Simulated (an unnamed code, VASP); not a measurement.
Given: the input of a run of the unnamed code on NbC.

The input input.yaml:

```yaml
crystal:
  lattice:
    - [0.0, 2.2195525683, 2.2195525683]
    - [2.2195525683, 0.0, 2.2195525683]
    - [2.2195525683, 2.2195525683, 0.0]
  atoms:
    - { symbol: Nb, position: [0.0, 0.0, 0.0] }
    - { symbol: C, position: [0.5, 0.5, 0.5] }
hamiltonian:
  xc: pbe
  pseudopotentials: { kind: paw }
kpoints:
  mp_grid: { grid: [10, 10, 10] }
scf:
  occupations: { method: fermi_dirac, width: 0.05 }
output:
  forces: true
  stress: true
  eigenvalues: true
```

Potentials or basis: unnamed-code PAW.

Launch:

```console
$ dft run input.yaml --threads 1 --pin off --max-ram 3584MiB --backend cpu --events-out ev --progress --plain --runs-dir out
```

Question: Translate it to VASP 6.6.1. Potentials there: VASP PAW PBE potentials, release 64 (Nb_sv, C).

Answer: As run (the cutoff follows the program's own potentials):

File INCAR:

```
SYSTEM = NbC
  PREC = Accurate
  ENCUT = 600
  EDIFF = 1E-6
  ISMEAR = -1
  SIGMA = 0.05
  LREAL = .FALSE.
  LASPH = .TRUE.
  NELM = 120
  ALGO = Normal
  ISIF = 2
  LWAVE = .FALSE.
  LCHARG = .FALSE.
  GGA = PE
  NBANDS = 16
  GGA_COMPAT = .FALSE.
```

File KPOINTS:

```
Automatic mesh
0
G
  10 10 10
  0 0 0
```

File POSCAR:

```
NbC
1.0
    0.0000000000      2.2195525683      2.2195525683
    2.2195525683      0.0000000000      2.2195525683
    2.2195525683      2.2195525683      0.0000000000
Nb C
1 1
Direct
    0.0000000000      0.0000000000      0.0000000000
    0.5000000000      0.5000000000      0.5000000000
```

Potentials or basis: VASP PAW PBE potentials, release 64 (Nb_sv, C).

Run with:

```sh
$ cat potpaw_PBE.64/Nb_sv/POTCAR potpaw_PBE.64/C/POTCAR > POTCAR
$ mpirun -np 1 vasp_std > vasp.out
```

Both were run:

|  | VASP | unnamed code | unnamed code less VASP |
| --- | --- | --- | --- |
| gap on the k mesh at the Fermi level (eV) | none | none | - |
| pressure (GPa) | 9.1 | 9.8 | +0.72 |

A gap of «none» marks a metal or a gap that the smearing closes.

Run times:

|  | unnamed code | VASP |
| --- | --- | --- |
| wall time | 0.77 s | not given |
| run on | 1 thread | 1 core |
| processor | Intel Xeon at 2.3 GHz | Intel Xeon 6975P-C |
| launch command | `dft run input.yaml --threads 1 --pin off --max-ram 3584MiB --backend cpu --events-out ev --progress --plain --runs-dir out` | `mpirun -np 1 vasp_std > vasp.out` |

Each time is that of a single run on a host shared with other jobs, which can slow it. A time includes anything else that the run computed. The unnamed code was a development build.
